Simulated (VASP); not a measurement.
**AgCl: vibrations by perturbation theory with LDA**

Crystal: AgCl.

```
Ag Cl
1.0
     0.00000    2.67748    2.67748
     2.67748    0.00000    2.67748
     2.67748    2.67748    0.00000
Ag Cl
1 1
Direct
  0.00000 0.00000 0.00000
  0.50000 0.50000 0.50000
```

| Property | Result |
| --- | --- |
| Program | VASP 6.6.1 |
| Task | vibrations by perturbation theory |
| Functional | LDA |
| Potentials or basis | VASP PAW LDA potentials, release 64 (Ag, Cl) |
| Cutoff | 500 eV |
| k mesh | 10 × 10 × 10 |
| Occupations | gaussian, width 0.01 eV |
| Spin | no spin polarisation |
| Dipole correction | no |
| Further INCAR settings | ALGO = Normal; EDIFF = 1e-08; NBANDS = 16; IBRION = 8; NSW = 1 |

| Property | Result |
| --- | --- |
| Electronic dielectric tensor (diagonal) | 5.76 |
| Born charges (mean of the diagonal) | Ag +1.41; Cl -1.41 e |
| Highest phonon frequency at Γ, LO-TO splitting left out | 131 cm⁻¹ |

Phonon frequencies in cm⁻¹ (negative: imaginary):
| q point | frequencies |
| --- | --- |
| (0.000, 0.000, 0.000) | 0 0 0 131 131 131 |

Electronic dielectric tensor:
```
5.76 0.00 0.00
0.00 5.76 0.00
0.00 0.00 5.76
```

Born effective charge tensors (e):
atom 1, Ag
```
1.41 0.00 0.00
0.00 1.41 0.00
0.00 0.00 1.41
```
atom 2, Cl
```
-1.41  0.00  0.00
 0.00 -1.41  0.00
 0.00  0.00 -1.41
```

Run time: 7.8 min on 1 thread of Intel Xeon 8481C, with other jobs on the host, peak memory 0.29 GiB.
